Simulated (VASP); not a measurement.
Input of a VASP 6.6.1 run:

The input INCAR:

```
PREC = Accurate
ENCUT = 520
EDIFF = 1E-7
ISMEAR = 0
SIGMA = 0.1
LREAL = F
LASPH = T
NELM = 60
ALGO = Normal
ISIF = 2
LWAVE = F
LCHARG = T
GGA = PE
LELF = T
LVHAR = T
NBANDS = 32
```

Contents of KPOINTS:

```
regular mesh
0
Gamma
  6 6 6
```

POSCAR

```
P
1.0
    3.9547998327      2.2833047480      3.0283058468
   -3.9547998327      2.2833047480      3.0283058468
    0.0000000000     -4.5666094960      3.0283058468
P
9
Direct
    0.7283434710      0.8091485809      0.3876725831
    0.3876725831      0.7283434710      0.8091485809
    0.8091485809      0.3876725831      0.7283434710
    0.6123274169      0.1908514191      0.2716565290
    0.1908514191      0.2716565290      0.6123274169
    0.2716565290      0.6123274169      0.1908514191
    0.1263088713      0.8736911287      0.5000000000
    0.5000000000      0.1263088713      0.8736911287
    0.8736911287      0.5000000000      0.1263088713
```

Potentials or basis: VASP PAW PBE potentials, release 64 (P).

The run is started by

```bash
$ cat potpaw_PBE.64/P/POTCAR > POTCAR
$ mpirun -np 1 vasp_std > vasp.out
```

Q: Estimate the largest force.

A: 0.034 eV/Å.

Q: What does it give for the pressure?

A: -0.2 GPa.

Q: Estimate the band gap on the k mesh.

A: Zero (an odd number of electrons rules out a gap without spin polarisation).

Forces in eV/Å, atoms in the order of the input:
```
P    0.006  0.027  0.019
P   -0.026 -0.008  0.019
P    0.020 -0.019  0.019
P    0.020  0.019 -0.019
P    0.006 -0.027 -0.019
P   -0.026  0.008 -0.019
P   -0.010  0.000  0.000
P    0.005 -0.009  0.000
P    0.005  0.009  0.000
```

Caveat: an odd number of electrons without spin polarisation forces a metal; a magnetic or distorted state may lie lower.

Cost: the PBE single point behind this (9 atoms in its input) took 77 s of wall time on one MPI rank of AMD EPYC 9R45 (Zen 5). The host was shared, so the time is rough.
